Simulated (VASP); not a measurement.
The system is TiAl5.

```
Ti Al
1.0
     3.02632    0.00000    0.00000
    -1.51316    2.62087    0.00000
     0.00000    0.00000   12.66171
Ti Al
1 5
Direct
  0.66667 0.33333 0.33870
  0.00000 0.00000 0.00000
  0.33333 0.66667 0.16130
  0.33333 0.66667 0.51611
  0.66667 0.33333 0.67741
  0.33333 0.66667 0.83870
```

The cell was generated, and may not be a known phase.

```yaml
Program: VASP 6.6.1
Task: relaxation of cell and atoms
Functional: PBE
Potentials_or_basis: VASP PAW PBE potentials, release 64 (Ti_sv, Al)
Cutoff: 600 eV
k_mesh: 6 × 6 × 2
Occupations: gaussian, width 0.1 eV
Spin: no spin polarisation
```

At the start: pressure 1.8 GPa; volume 16.74 Å³/atom.

Problem. Where does the relaxation end?

Solution. Over 14 steps the energy falls by 100.5 meV/atom and the volume is 16.66 Å³/atom (-0.5 %); space group P3m1 (No. 156, to 0.1 Å) before and after.

Step by step:
| step | energy change (eV) | largest force (eV/Å) | pressure (GPa) | volume (Å³) |
| --- | --- | --- | --- | --- |
| 1 | 0.0000 | 0.9746 | 1.82 | 100.43 |
| 2 | -0.2480 | 0.6652 | -1.57 | 103.13 |
| 3 | -0.3872 | 0.5097 | -4.17 | 105.88 |
| 4 | -0.5546 | 0.4389 | -1.16 | 101.12 |
| 5 | -0.5620 | 0.4259 | -0.08 | 99.78 |
| 6 | -0.5624 | 0.4275 | -0.27 | 100.02 |
| 7 | -0.5777 | 0.3397 | 0.04 | 99.65 |
| 8 | -0.5862 | 0.1643 | 0.93 | 98.78 |
| 9 | -0.5957 | 0.1019 | 0.19 | 99.66 |
| 10 | -0.5977 | 0.1253 | -0.37 | 100.35 |
| 11 | -0.6010 | 0.0998 | -0.12 | 100.04 |
| 12 | -0.6016 | 0.0851 | 0.05 | 99.84 |
| 13 | -0.6024 | 0.0502 | 0.04 | 99.89 |
| 14 | -0.6028 | 0.0143 | 0.02 | 99.95 |

Final structure:
```xyz
6
Lattice="2.8676 0.0000 0.0000 -1.4338 2.4834 0.0000 0.0000 0.0000 14.0350" Properties=species:S:1:pos:R:3 pbc="T T T"
Ti    1.4338    0.8278    4.7684
Al    1.4338    2.4834    0.1028
Al    0.0000    1.6556    2.4547
Al    0.0000    1.6556    7.0538
Al    1.4338    0.8278    9.3803
Al    0.0000    1.6556   11.7797
```

Caveat: the k points lie up to 0.42 Å⁻¹ apart in the final cell, too coarse for converged energies and pressures of a metal; the highest band is partly filled, so the run has too few bands.

The PBE cell relaxation behind this (6 atoms in its input) took 4.4 min on one MPI rank of Intel Xeon Platinum 8488C (Sapphire Rapids). Launch command: `mpirun -np 1 vasp_std > vasp.out`. The host was shared with other jobs.
